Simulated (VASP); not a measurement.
Set up this calculation in VASP 6.6.1, as the native input.

| Item | Value |
| --- | --- |
| Task | single point |
| Functional | PBE |
| Potentials or basis | VASP PAW PBE potentials, release 64 (B, As) |
| Cutoff | 420 eV |
| k mesh | 8 × 6 × 1 |
| Occupations | gaussian, width 0.03 eV |
| Spin | no spin polarisation |
| Dipole correction | yes |
| Further INCAR settings | ALGO = Normal; EDIFF = 1e-06; NBANDS = 36; NELMDL = -8 |

The structure of BAs (v.raw) lies in POSCAR:

```
BAs
1.0
    3.3728993000      0.0000000000      0.0000000000
    0.0000000000      4.7700000000      0.0000000000
    0.0000000000      0.0000000000     22.4322000000
B As
6 6
Direct
    0.0000000000      0.0487324877      0.3266389887
    0.5000000000      0.4859215901      0.3850303920
    1.0000000000     -0.0134480378      0.4627374420
    0.5000000000      0.4865521641      0.5372624827
    1.0000000000     -0.0140771497      0.6149695916
    0.5000000000      0.5487348996      0.6733610651
    0.5000000000      0.2582746029      0.3014884701
    0.0000000000      0.7333623775      0.3859124033
    0.5000000000      0.2371527780      0.4612296344
    0.0000000000      0.7371532456      0.5387703119
    0.5000000000      0.2333640785      0.6140875505
    1.0000000000      0.7582769636      0.6985116677
```

These files were run (other wordings do the same):

INCAR

```
SYSTEM = BAs
ALGO = Normal ; DIPOL = 0.5 0.5 0.500
EDIFF = 1E-6 ; ENCUT = 420
GGA = PE ; GGA_COMPAT = .False.
IDIPOL = 3 ; ISIF = 2
ISMEAR = 0 ; LASPH = .True.
LCHARG = .False. ; LDIPOL = .True.
LREAL = .False. ; LWAVE = .False.
NBANDS = 36 ; NELM = 120
NELMDL = -8 ; PREC = Accurate
SIGMA = 0.03
```

KPOINTS

```
k-points
0
Gamma
  8 6 1
  0 0 0
```

Potentials or basis: VASP PAW PBE potentials, release 64 (B, As).

The run is started by

```console
$ cat potpaw_PBE.64/B/POTCAR potpaw_PBE.64/As/POTCAR > POTCAR
$ mpirun -np 1 vasp_std > vasp.out
```

It gave:

The largest force is 0.073 eV/Å and the band gap on the k mesh is 0.32 eV, indirect (least direct gap 1.60 eV).

Run time: 8.9 min on 1 thread of Intel Xeon 8259CL (shared host), peak memory 0.41 GiB.
